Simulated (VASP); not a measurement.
The system is GaP.

```
CELL_PARAMETERS angstrom
0.00000 2.72500 2.72500
2.72500 0.00000 2.72500
2.72500 2.72500 0.00000
ATOMIC_POSITIONS crystal
Ga 0.00000 0.00000 0.00000
P 0.25000 0.25000 0.25000
```

```yaml
Program: VASP 6.6.1
Task: relaxation of cell and atoms
Functional: LDA
Potentials_or_basis: VASP PAW LDA potentials, release 64 (Ga_d, P)
Cutoff: 500 eV
k_mesh: 8 × 8 × 8
Occupations: gaussian, width 0.01 eV
Spin: no spin polarisation
```

At the start: pressure -2.6 GPa; volume 20.23 Å³/atom.

Question: Where does the relaxation end?

Answer: Over 3 steps the energy falls by 5.3 meV/atom and the volume is 19.61 Å³/atom (-3.1 %); space group F-43m (No. 216, to 0.1 Å) before and after.

Step by step:
| step | energy change (eV) | largest force (eV/Å) | pressure (GPa) | volume (Å³) |
| --- | --- | --- | --- | --- |
| 1 | 0.0000 | 0.0000 | -2.62 | 40.47 |
| 2 | -0.0072 | 0.0000 | 1.59 | 38.56 |
| 3 | -0.0105 | 0.0000 | -0.01 | 39.22 |

Final structure:
```cif
data_structure
_symmetry_space_group_name_H-M 'P 1'
_symmetry_Int_Tables_number 1
_cell_length_a 3.8138
_cell_length_b 3.8138
_cell_length_c 3.8138
_cell_angle_alpha 60.000
_cell_angle_beta 60.000
_cell_angle_gamma 60.000
_cell_volume 39.22
loop_
_atom_site_label
_atom_site_type_symbol
_atom_site_fract_x
_atom_site_fract_y
_atom_site_fract_z
_atom_site_occupancy
Ga1 Ga 0.00000 0.00000 0.00000 1
P1 P 0.25000 0.25000 0.25000 1
```

The LDA cell relaxation behind this (2 atoms in its input) took 42 s of wall time on one MPI rank of Intel Xeon 8481C. The command was `mpirun -np 1 vasp_std > vasp.out`. The host was shared with other jobs.
